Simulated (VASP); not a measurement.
# ZnO (Pm-3m) in VASP: notebook, part 2 of 2

VASP 6.6.1. The steps go on from the part before.

## Step 4: Single point, r2SCAN

Input file POSCAR:

```
ZnO
1.0
    2.6461709590      0.0000000000      0.0000000000
    0.0000000000      2.6461709590      0.0000000000
    0.0000000000      0.0000000000      2.6461709590
Zn O
1 1
Direct
    0.0000000000      0.0000000000      0.0000000000
    0.5000000000      0.5000000000      0.5000000000
```

Input file INCAR.step1:

```
PREC = Accurate
ENCUT = 660
ISMEAR = -1
SIGMA = 0.02
LREAL = False
LASPH = True
NELM = 120
NBANDS = 16
GGA = PE
ALGO = Normal
EDIFF = 1E-5
LWAVE = True
LCHARG = False
GGA_COMPAT = False
```

Input file INCAR.step2:

```
PREC = Accurate
ENCUT = 660
EDIFF = 1E-6
ISMEAR = -1
SIGMA = 0.02
LREAL = False
LASPH = True
NELM = 120
ALGO = Normal
ISIF = 2
LWAVE = False
LCHARG = False
METAGGA = R2SCAN
LMIXTAU = True
NBANDS = 16
ISTART = 1
GGA_COMPAT = False
```

Input file KPOINTS:

```
regular mesh
0
Gamma
  6 6 6
```

Potentials or basis: VASP PAW PBE potentials, release 64 (Zn, O).

The run is started by

```console
$ cat potpaw_PBE.64/Zn/POTCAR potpaw_PBE.64/O/POTCAR > POTCAR
$ cp INCAR.step1 INCAR
$ mpirun -np 1 vasp_std > vasp.out
$ cp INCAR.step2 INCAR
$ mpirun -np 1 vasp_std > vasp.out
```

OUTCAR:

```text
PREC = Accurate
   ENCUT = 660
   EDIFF = 1E-6
   ISMEAR = -1
   LREAL = False
   LASPH = True
   NELM = 120
   ISIF = 2
   METAGGA = R2SCAN
   ISTART = 1

 ion  position               nearest neighbor table
   1  0.000  0.000  0.000-   2 2.29   2 2.29   2 2.29   2 2.29   2 2.29   2 2.29   2 2.29   2 2.29

   2  0.500  0.500  0.500-   1 2.29   1 2.29   1 2.29   1 2.29   1 2.29   1 2.29   1 2.29   1 2.29

  LATTYP: Found a simple cubic cell.
[... 563 lines left out ...]

------------------------ aborting loop because EDIFF is reached ----------------------------------------

  FORCE on cell =-STRESS in cart. coord.  units (eV):
  Direction    XX          YY          ZZ          XY          YZ          ZX
  --------------------------------------------------------------------------------------
  -------------------------------------------------------------------------------------
  Total        0.1225912      0.1225912      0.1225912     -0.0000000      0.0000000     -0.0000000
  in kB       10.6002495     10.6002495     10.6002495     -0.0000000      0.0000000     -0.0000000
  external PRESSURE =      10.6002495 kB  Pullay stress =       0.0000000 kB

 VOLUME and BASIS-vectors are now :
 -----------------------------------------------------------------------------
  energy-cutoff  :      660.00
  volume of cell :       18.53
      direct lattice vectors                 reciprocal lattice vectors
     2.646170959  0.000000000  0.000000000     0.377904533  0.000000000  0.000000000
     0.000000000  2.646170959  0.000000000     0.000000000  0.377904533  0.000000000
     0.000000000  0.000000000  2.646170959     0.000000000  0.000000000  0.377904533

 POSITION                                       TOTAL-FORCE (eV/Angst)
 -----------------------------------------------------------------------------------
      0.00000      0.00000      0.00000         0.000000      0.000000      0.000000
      1.32309      1.32309      1.32309         0.000000      0.000000      0.000000
 -----------------------------------------------------------------------------------
    total drift:                                0.000000      0.000000     -0.000000

  FREE ENERGIE OF THE ION-ELECTRON SYSTEM (eV)
  ---------------------------------------------------
  free  energy   TOTEN  =       -16.6823736106 eV

  energy  without entropy=      -16.6817374911  energy(sigma->0) =      -16.68205555
```

OUTCAR.step1:

```text
PREC = Accurate
   ENCUT = 660
   ISMEAR = -1
   LREAL = False
   LASPH = True
[... 595 lines left out ...]
      0.00000      0.00000      0.00000         0.000000      0.000000      0.000000
      1.32309      1.32309      1.32309         0.000000      0.000000      0.000000
 -----------------------------------------------------------------------------------
    total drift:                                0.000000      0.000000     -0.000000

  FREE ENERGIE OF THE ION-ELECTRON SYSTEM (eV)
  ---------------------------------------------------
  free  energy   TOTEN  =        -7.4624022244 eV

  energy  without entropy=       -7.4617775401  energy(sigma->0) =       -7.46208988
```

OSZICAR.step1:

```text
N       E                     dE             d eps       ncg     rms          rms(c)
DAV:   1     0.100315646679E+03    0.10032E+03   -0.10985E+04   656   0.205E+03
DAV:   2    -0.439169455948E+01   -0.10471E+03   -0.94912E+02   752   0.322E+02
DAV:   3    -0.920610676985E+01   -0.48144E+01   -0.47918E+01   696   0.685E+01
DAV:   4    -0.922784127225E+01   -0.21735E-01   -0.21734E-01   744   0.454E+00
DAV:   5    -0.922790657829E+01   -0.65306E-04   -0.65306E-04   752   0.234E-01    0.867E+00
DAV:   6    -0.751870695422E+01    0.17092E+01   -0.29802E+00   864   0.624E+01    0.615E+00
DAV:   7    -0.749257723543E+01    0.26130E-01   -0.56840E-01   672   0.118E+01    0.320E+00
DAV:   8    -0.746508867658E+01    0.27489E-01   -0.76754E-02   680   0.254E+00    0.627E-01
DAV:   9    -0.746236231287E+01    0.27264E-02   -0.34590E-03   896   0.117E+00    0.954E-02
DAV:  10    -0.746238945393E+01   -0.27141E-04   -0.72691E-04   664   0.233E-01    0.522E-02
DAV:  11    -0.746240318714E+01   -0.13733E-04   -0.20753E-05   712   0.473E-02    0.568E-03
DAV:  12    -0.746240222439E+01    0.96275E-06   -0.10369E-06   392   0.139E-02
   1 F= -.74624022E+01 E0= -.74620899E+01  d E =-.624684E-03
```

It took 25 s on 1 thread of Intel Xeon 6975P-C (Granite Rapids), shared host; peak memory 0.14 GiB.

Results:

| Property | Result |
| --- | --- |
| Free energy | -16.6824 eV |
| Pressure | 1.1 GPa |
| Band gap on the k mesh | zero (bands 9 and 10 overlap by 0.05 eV) |

Caveat: the k points lie up to 0.40 Å⁻¹ apart; the structure was generated, so it needn't be the stable form of ZnO; semilocal functionals underestimate gaps, and a narrow one can read as zero; the PAW data sets were made with another functional, which shifts forces and pressure a little.

## Step 5: Single point, r2SCAN

POSCAR is that of step 4.

Input file INCAR.step1:

```
SYSTEM = ZnO
PREC     = Accurate       ! precision mode
ENCUT    = 660            ! plane-wave cutoff, eV
ISMEAR   = -1             ! smearing method
SIGMA    = 0.02           ! smearing width, eV
LREAL    = .False.        ! projectors in reciprocal space
LASPH    = .True.         ! aspherical terms in the spheres
NELM     = 120            ! most SCF steps
NBANDS   = 16             ! bands
GGA      = PE             ! functional
ALGO     = Normal         ! electronic algorithm
EDIFF    = 1E-5           ! SCF threshold, eV
LWAVE    = .True.         ! write WAVECAR
LCHARG   = .False.        ! write CHGCAR
GGA_COMPAT= .False.
```

Input file INCAR.step2:

```
SYSTEM = ZnO
PREC     = Accurate       ! precision mode
ENCUT    = 660            ! plane-wave cutoff, eV
EDIFF    = 1E-6           ! SCF threshold, eV
ISMEAR   = -1             ! smearing method
SIGMA    = 0.02           ! smearing width, eV
LREAL    = .False.        ! projectors in reciprocal space
LASPH    = .True.         ! aspherical terms in the spheres
NELM     = 120            ! most SCF steps
ALGO     = Normal         ! electronic algorithm
ISIF     = 2              ! what is computed and relaxed
LWAVE    = .False.        ! write WAVECAR
LCHARG   = .True.         ! write CHGCAR
METAGGA  = R2SCAN         ! meta-GGA
LMIXTAU  = .True.       
LELF     = .True.         ! ELF
LVHAR    = .True.       
NBANDS   = 16             ! bands
ISTART   = 1            
GGA_COMPAT= .False.
```

Input file KPOINTS:

```
regular mesh
0
Gamma
  8 8 8
  0 0 0
```

Potentials or basis: VASP PAW PBE potentials, release 64 (Zn, O).

The run is started by

```console
$ cat potpaw_PBE.64/Zn/POTCAR potpaw_PBE.64/O/POTCAR > POTCAR
$ cp INCAR.step1 INCAR
$ mpirun -np 1 vasp_std > vasp.out
$ cp INCAR.step2 INCAR
$ mpirun -np 1 vasp_std > vasp.out
```

OUTCAR:

```text
SYSTEM = ZnO
   PREC = Accurate
   ENCUT = 660
   EDIFF = 1E-6
   ISMEAR = -1
   LREAL = .False.
   LASPH = .True.
   NELM = 120
   ISIF = 2
   METAGGA = R2SCAN
   ISTART = 1

 ion  position               nearest neighbor table
   1  0.000  0.000  0.000-   2 2.29   2 2.29   2 2.29   2 2.29   2 2.29   2 2.29   2 2.29   2 2.29

   2  0.500  0.500  0.500-   1 2.29   1 2.29   1 2.29   1 2.29   1 2.29   1 2.29   1 2.29   1 2.29

  LATTYP: Found a simple cubic cell.
 ALAT       =     2.6461709590

  Lattice vectors:

 A1 = (   2.6461709590,   0.0000000000,   0.0000000000)
 A2 = (   0.0000000000,   2.6461709590,   0.0000000000)
 A3 = (   0.0000000000,   0.0000000000,   2.6461709590)

Analysis of symmetry for initial positions (statically):
=====================================================================
 Subroutine PRICEL returns:
 Original cell was already a primitive cell.

 Routine SETGRP: Setting up the symmetry group for a
 simple cubic supercell.

 Subroutine GETGRP returns: Found 48 space group operations
 (whereof 48 operations were pure point group operations)
 out of a pool of 48 trial point group operations.

The static configuration has the point symmetry O_h .

Analysis of symmetry for dynamics (positions and initial velocities):
=====================================================================
 Subroutine PRICEL returns:
 Original cell was already a primitive cell.

 Routine SETGRP: Setting up the symmetry group for a
 simple cubic supercell.

 Subroutine GETGRP returns: Found 48 space group operations
 (whereof 48 operations were pure point group operations)
 out of a pool of 48 trial point group operations.

The dynamic configuration has the point symmetry O_h .

 Subroutine INISYM returns: Found 48 space group operations
 (whereof 48 operations are pure point group operations),
[... 106 lines left out ...]
   PSTRESS=    0.0 pullay stress
   NELECT =      18.0000    total number of electrons
   NUPDOWN=      -1.0000    fix difference up-down
   EMIN   =  10.00;   EMAX   =-10.00  energy-range for DOS
   EFERMI =   0.00;   METHOD = LEGACY
   ISMEAR =    -1;   SIGMA  =   0.02  broadening in eV -4-tet -1-fermi 0-gaus
   EFERMI_NEDOS =   21; number of points for ismear=-14 and -15
   IALGO  =     38    algorithm
   IMIX   =      4    mixing-type and parameters
     AMIX     =   0.40;   BMIX     =  1.00
     AMIX_MAG =   1.60;   BMIX_MAG =  1.00
  volume/ion in A,a.u.               =       9.26        62.52
  Fermi-wavevector in a.u.,A,eV,Ry     =   1.621366  3.063938 35.767379  2.628828
  Thomas-Fermi vector in A             =   2.715154
   LORBIT       =      0    0 simple, 1 ext, 2 COOP (PROOUT), +10 PAW based schemes
   METAGGA = R2SCAN    functional components
   LHFCALC =     F    Hartree Fock is set to
   AEXX    =    0.0000 exact exchange contribution
   IVDW    =     0    specifies the selected vdW correction
   LEPSILON=     F    determine dielectric tensor
   LRPA    =     F    only Hartree local field effects (RPA)
 non-spin polarized calculation
  energy-cutoff  :      660.00
  volume of cell :       18.53
 maximum number of plane-waves:       739
 NGX is ok and might be reduce to    24

 number of electron      18.0000016 magnetization

 Free energy of the ion-electron system (eV)
  ---------------------------------------------------
  ext. energy  EPLUGINS =         0.00000000
  ---------------------------------------------------
  free energy    TOTEN  =       -16.68882207 eV

  energy without entropy =      -16.68852529  energy(sigma->0) =      -16.68867368

 E-fermi :   3.3028     XC(G=0): -13.5605

 val. band max:        3.2591041875   @ k =   0.5000   0.0000   0.0000
 cond. band min:       4.6473598238   @ k =   0.1250   0.0000   0.0000
 fundamental gap:      1.3882556363
 Fermi energy:         3.3028238514

 k-point     1 :       0.0000    0.0000    0.0000
  band No.  band energies     occupation
      1     -16.5214      2.00000
      2      -3.4266      2.00000
      3      -3.4266      2.00000
      4      -2.2845      2.00000
      5      -2.2845      2.00000
      6      -2.2845      2.00000
[... 433 lines left out ...]
      3      -3.2501      2.00000
      4      -2.8784      2.00000
      5      -2.5406      2.00000
      6      -2.2510      2.00000
[... 8 lines left out ...]
     15      26.8239      0.00000
     16      28.4111      0.00000

 [... further k-points ...]
[... 5 lines left out ...]
  --------------------------------------------------------------------------------------
  -------------------------------------------------------------------------------------
  Total        0.0898734      0.0898734      0.0898734      0.0000000      0.0000000     -0.0000000
  in kB        7.7712029      7.7712029      7.7712029      0.0000000      0.0000000     -0.0000000
  external PRESSURE =       7.7712029 kB  Pullay stress =       0.0000000 kB

 VOLUME and BASIS-vectors are now :
 -----------------------------------------------------------------------------
  energy-cutoff  :      660.00
  volume of cell :       18.53
      direct lattice vectors                 reciprocal lattice vectors
     2.646170959  0.000000000  0.000000000     0.377904533  0.000000000  0.000000000
     0.000000000  2.646170959  0.000000000     0.000000000  0.377904533  0.000000000
     0.000000000  0.000000000  2.646170959     0.000000000  0.000000000  0.377904533

 POSITION                                       TOTAL-FORCE (eV/Angst)
 -----------------------------------------------------------------------------------
      0.00000      0.00000      0.00000         0.000000      0.000000      0.000000
      1.32309      1.32309      1.32309         0.000000      0.000000      0.000000
 -----------------------------------------------------------------------------------
    total drift:                                0.000000      0.000000     -0.000000

  FREE ENERGIE OF THE ION-ELECTRON SYSTEM (eV)
  ---------------------------------------------------
  free  energy   TOTEN  =       -16.6888220700 eV

  energy  without entropy=      -16.6885252938  energy(sigma->0) =      -16.68867368
```

Run time: 31 s. Hardware: 1 thread of Intel Xeon 6975P-C (Granite Rapids), shared host; peak memory 0.15 GiB.

What came out:

* Free energy: -16.6888 eV
* Pressure: 0.8 GPa
* Band gap on the k mesh: zero (bands 9 and 10 overlap by 0.05 eV)

Caveat: the structure was generated, so it needn't be the stable form of ZnO; semilocal functionals underestimate gaps, and a narrow one can read as zero; the PAW data sets were made with another functional, which shifts forces and pressure a little.

## Step 6: The runs side by side

| level | potentials or basis | k mesh | cutoff (eV) | gap on the mesh (eV) | pressure (GPa) |
| --- | --- | --- | --- | --- | --- |
| PBE | VASP PAW PBE potentials, release 64 (Zn, O) | 8 × 8 × 8 | 600 | none | 9.0 |
| LDA | VASP PAW LDA potentials, release 64 (Zn, O) | 8 × 8 × 8 | 600 | none | -6.2 |
| r2SCAN | VASP PAW PBE potentials, release 64 (Zn, O) | 6 × 6 × 6 | 660 | none | 1.1 |
| r2SCAN | VASP PAW PBE potentials, release 64 (Zn, O) | 8 × 8 × 8 | 660 | none | 0.8 |

Alike in all rows: task single point; no spin polarisation; cell as given; smearing fermi-dirac 0.02 eV.

Caveats: some runs use coarse meshes; the structure was generated, so it needn't be the stable form of ZnO; semilocal functionals underestimate gaps, and a narrow one can read as zero; the PAW data sets were made with another functional, which shifts forces and pressure a little (at least some runs); the cell stands under pressure (at least some runs); the cell stands under tension (at least some runs).

Total energies depend on the potentials used, so only differences within one code and one set of settings carry meaning.

The gap in the log of VASP goes by the Fermi energy; the results here count the filled bands.